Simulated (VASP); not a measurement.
Set up this calculation in VASP 6.6.1, as the native input.

```
Task                   : single point
Functional             : r2SCAN
Potentials or basis    : VASP PAW PBE potentials, release 64 (Si)
Cutoff                 : 440 eV
k mesh                 : 4 × 4 × 2
Occupations            : fermi-dirac, width 0.05 eV
Spin                   : no spin polarisation
Dipole correction      : no
Further INCAR settings : ALGO = Normal; EDIFF = 1e-06; NBANDS = 21
```

Si:

```
Si
1.0
     2.83780   -2.83780    0.00000
     0.00000    2.83780   -2.83780
     5.32815    5.32815    5.32815
Si
6
Direct
  0.00000 0.00000 0.99734
  0.00000 0.00000 0.25266
  0.33333 0.66667 0.33067
  0.33333 0.66667 0.58599
  0.66667 0.33333 0.66401
  0.66667 0.33333 0.91933
```

These files were run (other wordings do the same):

POSCAR

```
Si
1.0
    2.8377960000     -2.8377960000      0.0000000000
    0.0000000000      2.8377960000     -2.8377960000
    5.3281550000      5.3281550000      5.3281550000
Si
6
Direct
    0.0000000000      0.0000000000      0.9973400000
    0.0000000000      0.0000000000      0.2526600000
    0.3333330000      0.6666670000      0.3306730000
    0.3333330000      0.6666670000      0.5859940000
    0.6666670000      0.3333330000      0.6640060000
    0.6666670000      0.3333330000      0.9193270000
```

INCAR.step1

```
SYSTEM = Si
ALGO     = Normal         ! electronic algorithm
EDIFF    = 1E-5           ! SCF threshold, eV
ENCUT    = 440            ! plane-wave cutoff, eV
GGA      = PE             ! functional
GGA_COMPAT= .FALSE.      
ISMEAR   = -1             ! smearing method
LASPH    = .TRUE.         ! aspherical terms in the spheres
LCHARG   = .FALSE.        ! write CHGCAR
LREAL    = .FALSE.        ! projectors in reciprocal space
LWAVE    = .TRUE.         ! write WAVECAR
NBANDS   = 21             ! bands
NELM     = 120            ! most SCF steps
PREC     = Accurate       ! precision mode
SIGMA    = 0.05           ! smearing width, eV
```

INCAR.step2

```
SYSTEM = Si
ALGO     = Normal         ! electronic algorithm
EDIFF    = 1E-6           ! SCF threshold, eV
ENCUT    = 440            ! plane-wave cutoff, eV
GGA_COMPAT= .FALSE.      
ISIF     = 2              ! what is computed and relaxed
ISMEAR   = -1             ! smearing method
ISTART   = 1            
LASPH    = .TRUE.         ! aspherical terms in the spheres
LCHARG   = .TRUE.         ! write CHGCAR
LELF     = .TRUE.         ! ELF
LMIXTAU  = .TRUE.       
LREAL    = .FALSE.        ! projectors in reciprocal space
LVHAR    = .TRUE.       
LWAVE    = .FALSE.        ! write WAVECAR
METAGGA  = R2SCAN         ! meta-GGA
NBANDS   = 21             ! bands
NELM     = 120            ! most SCF steps
PREC     = Accurate       ! precision mode
SIGMA    = 0.05           ! smearing width, eV
```

KPOINTS

```
k-points
0
G
  4 4 2
  0 0 0
```

Potentials or basis: VASP PAW PBE potentials, release 64 (Si).

The run is started by

```console
$ cat potpaw_PBE.64/Si/POTCAR > POTCAR
$ cp INCAR.step1 INCAR
$ mpirun -np 1 vasp_std > vasp.out
$ cp INCAR.step2 INCAR
$ mpirun -np 1 vasp_std > vasp.out
```

Results of the run:

- Pressure: -5.3 GPa
- Largest force: 0.043 eV/Å
- Band gap on the k mesh: 0.41 eV

Caveat: the k points lie up to 0.45 Å⁻¹ apart; the PAW data sets were made with another functional, which shifts forces and pressure a little.

Wall time 37 s on 1 thread of Intel(R) Xeon(R) 6975P-C (Granite Rapids), on a shared host, peak memory 0.22 GiB.
